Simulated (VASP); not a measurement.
A run of VASP 6.6.1 is set up as follows.

File INCAR:

```
ALGO = Normal
EDIFF = 1E-6
ENCUT = 500
GGA = PE
GGA_COMPAT = F
ISIF = 2
ISMEAR = 0
LASPH = T
LCHARG = T
LELF = T
LREAL = F
LVHAR = T
LWAVE = F
NBANDS = 52
NELM = 120
PREC = Accurate
SIGMA = 0.1
```

KPOINTS

```
k-points
0
Gamma
  4 4 4
```

File POSCAR:

```
TlZn6
1.0
    6.0404079124      0.0000000000      0.0000000000
    0.0000000000      6.0404079124      0.0000000000
    0.0000000000      0.0000000000      6.0404079124
Zn Tl
6 1
Direct
    0.1950607409      0.5000000000      0.5000000000
    0.5000000000      0.1950607409      0.5000000000
    0.8049392591      0.5000000000      0.5000000000
    0.5000000000      0.8049392591      0.5000000000
    0.5000000000      0.5000000000      0.1950607409
    0.5000000000      0.5000000000      0.8049392591
    0.0000000000      0.0000000000      0.0000000000
```

Potentials or basis: VASP PAW PBE potentials, release 64 (Zn, Tl_d).

The run is started by

```console
$ cat potpaw_PBE.64/Zn/POTCAR potpaw_PBE.64/Tl_d/POTCAR > POTCAR
$ mpirun -np 1 vasp_std > vasp.out
```

(1) What does it give for the largest force?

(2) What does it give for the pressure?

Answers

(1) 0.157 eV/Å.

(2) 0.5 GPa.

Cost: the PBE single point behind this (7 atoms in its input) took 74 s (wall time) on one MPI rank of Intel Xeon Platinum 8559C (Emerald Rapids). The host was shared with other jobs, which can slow a run.
